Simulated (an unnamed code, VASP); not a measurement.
**Sr2Li in VASP and in the unnamed code**

```
Li Sr
1.0
     4.42393   -2.65178    0.00000
     4.42393    2.65178    0.00000
     0.00000    0.00000    8.01980
Li Sr
2 4
Direct
  0.66667 0.33333 0.25000
  0.33333 0.66667 0.75000
  0.16202 0.17131 0.25000
  0.82869 0.83798 0.25000
  0.83798 0.82869 0.75000
  0.17131 0.16202 0.75000
```

Alike in both runs: task relaxation of cell and atoms; functional PBE; k mesh 4 × 4 × 2; occupations gaussian, width 0.1 eV; no spin polarisation.

|  | VASP | unnamed code |
| --- | --- | --- |
| version | VASP 6.6.1 | unnamed code |
| potentials or method | VASP PAW PBE potentials, release 64 (Li_sv, Sr_sv), cutoff 600 eV | scalar-relativistic, plane waves, PAW |
| valence electrons in the cell | 46 | 46 |

VASP gave:

```
gap on the k mesh at the Fermi level, each at its own relaxed structure (eV) : none
relaxed volume (Å³/atom)                                                     : 40.95
relaxed cell length with the largest relative difference (Å)                 : 7.161
```

Q: Which values does the unnamed code return?

A: gap on the k mesh at the Fermi level, each at its own relaxed structure (eV): none; relaxed volume (Å³/atom): 43.69; relaxed cell length with the largest relative difference (Å): 8.258.

A gap of «none» marks a metal or a gap that the smearing closes. One of these differences is far larger than is usual between the two programs; its cause wasn't traced.

The k mesh is coarse, so the values compare programs but aren't converged. Noted on VASP's run: the cutoff is short for stress, so the pressure is rough; the volume moved by over 15 %.

How long it took:

|  | VASP | unnamed code |
| --- | --- | --- |
| wall time | not given | 129 s |
| run on | 1 core | 1 thread |
| processor | Intel Xeon Platinum 8375C (Ice Lake) | Arm Neoverse V1 |
| launch command | `mpirun -np 1 vasp_std > vasp.out` | `dft run input.yaml --threads 1 --pin off --max-ram 2560MiB --backend cpu --events-out ev --progress --plain --runs-dir out` |

Each run was timed once on a host shared with other jobs, which can slow it. The unnamed code's time covers its whole relaxation, of 21 steps. The unnamed code was a development build. These times show the scale of the cost.
